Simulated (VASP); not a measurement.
TiS2: single point with PBE

The system is TiS2.

```
Ti S
1.0
     3.41200    0.00000    0.00000
    -1.70600    2.95488    0.00000
     0.00000    0.00000    5.69500
Ti S
1 2
Cartesian
  0.0000 0.0000 0.0000
  0.0000 1.9499 1.4238
  1.7060 0.9850 4.2713
```

* Program: VASP 6.6.1
* Task: single point
* Functional: PBE
* Potentials or basis: VASP PAW PBE potentials, release 64 (Ti_sv, S)
* Cutoff: 500 eV
* k mesh: 5 × 5 × 3
* Occupations: fermi-dirac, width 0.05 eV
* Spin: no spin polarisation
* Dipole correction: no
* Further INCAR settings: ALGO = Normal; EDIFF = 1e-06; NBANDS = 19

- Pressure: 0.5 GPa
- Largest force: 0.125 eV/Å
- Band gap on the k mesh: zero (bands 12 and 13 overlap by 0.06 eV)

Forces on the atoms (eV/Å):
```
Ti   0.000  0.003 -0.003
S    0.000  0.061 -0.104
S    0.000 -0.064  0.107
```

Stress tensor (GPa, compression positive):
```
0.03 0.00 0.00
0.00 0.36 0.47
0.00 0.47 1.09
```

Levels at points of the mesh, in eV from the Fermi level:
```csv
k point,band 9,band 10,band 11,band 12,band 13,band 14,band 15,band 16
"(0.00, 0.00, 0.00)",-2.77,-0.04,0.05,0.07,0.47,0.49,0.89,3.40
```

Run time: 59 s on 1 thread of AMD EPYC 7R13, with other jobs on the host, peak memory 0.18 GiB.

Caveat: the k points lie up to 0.43 Å⁻¹ apart.
